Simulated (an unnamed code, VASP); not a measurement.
## Two plane-wave programs on TePb4Se3

Contents of INCAR:

```
SYSTEM = TePb4Se3
PREC = Accurate
ENCUT = 600
EDIFF = 1E-7
ISMEAR = 0
SIGMA = 0.1
LREAL = .False.
LASPH = .True.
NELM = 60
ALGO = Normal
ISIF = 3
LWAVE = .False.
LCHARG = .False.
GGA = PE
IBRION = 2
NSW = 90
EDIFFG = -0.04
```

The input KPOINTS:

```
regular mesh
0
Gamma
  4 4 2
  0 0 0
```

POSCAR

```
TePb4Se3
1.0
    4.4143445800      0.0000000000      0.0000000000
    0.0000000000      4.4143445800      0.0000000000
    0.0000000000      0.0000000000     12.4856519600
Te Pb Se
1 4 3
Direct
    0.5000000000      0.5000000000      0.0000000000
    0.0000000000      0.0000000000      0.0000000000
    0.5000000000      0.5000000000      0.2500000000
    0.0000000000      0.0000000000      0.5000000000
    0.5000000000      0.5000000000      0.7500000000
    0.0000000000      0.0000000000      0.2500000000
    0.5000000000      0.5000000000      0.5000000000
    0.0000000000      0.0000000000      0.7500000000
```

Input for the unnamed code:

```yaml
crystal:
  lattice:
    - [4.41434458, 0.0, 0.0]
    - [0.0, 4.41434458, 0.0]
    - [0.0, 0.0, 12.48565196]
  atoms:
    - { symbol: Te, position: [0.5, 0.5, 0.0] }
    - { symbol: Pb, position: [0.0, 0.0, 0.0] }
    - { symbol: Pb, position: [0.5, 0.5, 0.25] }
    - { symbol: Pb, position: [0.0, 0.0, 0.5] }
    - { symbol: Pb, position: [0.5, 0.5, 0.75] }
    - { symbol: Se, position: [0.0, 0.0, 0.25] }
    - { symbol: Se, position: [0.5, 0.5, 0.5] }
    - { symbol: Se, position: [0.0, 0.0, 0.75] }
basis:
  ecutwfc: 420
kpoints:
  mp_grid: { grid: [4, 4, 2] }
hamiltonian:
  xc: pbe
scf:
  occupations: { method: gaussian, width: 0.1 }
  lower_state_search: "off"
output:
  forces: true
  stress: true
  eigenvalues: true
relax:
  adjacent_minimum: "off"
  f_tol: 0.04
  max_steps: 70
  cell: { stress_tol: 0.4 }
```

Alike in both runs: task relaxation of cell and atoms; functional PBE; k mesh 4 × 4 × 2; occupations gaussian, width 0.1 eV; no spin polarisation.

|  | VASP | unnamed code |
| --- | --- | --- |
| version | VASP 6.6.1 | unnamed code |
| potentials or method | VASP PAW PBE potentials, release 64 (Te, Pb_d, Se) | scalar-relativistic, plane waves, PAW |
| plane-wave cutoff (eV) | 600 | 420 |
| valence electrons in the cell | 80 | 120 |

The unnamed code gave:

* gap on the k mesh at the Fermi level, each at its own relaxed structure (eV): 0.27
* relaxed volume (Å³/atom): 31.58
* relaxed length of the cell vector where the two differ most in proportion (Å): 4.472

**Question.** Which values does VASP return?

**Answer.** gap on the k mesh at the Fermi level, each at its own relaxed structure (eV): 0.27; relaxed volume (Å³/atom): 31.52; relaxed length of the cell vector where the two differ most in proportion (Å): 4.469.

VASP's potentials hold 80 valence electrons a cell and the unnamed code's 120, so a difference there can come from the potentials and not from the codes.

Spin-orbit coupling is off throughout.

Time and hardware:

- unnamed code: 157 s of wall time on 1 thread of an Intel Xeon at 2.5 GHz (Skylake/Cascade Lake), started by `dft run input.yaml --threads 1 --pin off --max-ram 2560MiB --backend cpu --events-out ev --progress --plain --runs-dir out`.

Each run was timed once on a shared host, so it is rough. The unnamed code's time covers its whole relaxation, of 4 steps. The unnamed code was a development build. These times show the scale of the cost.
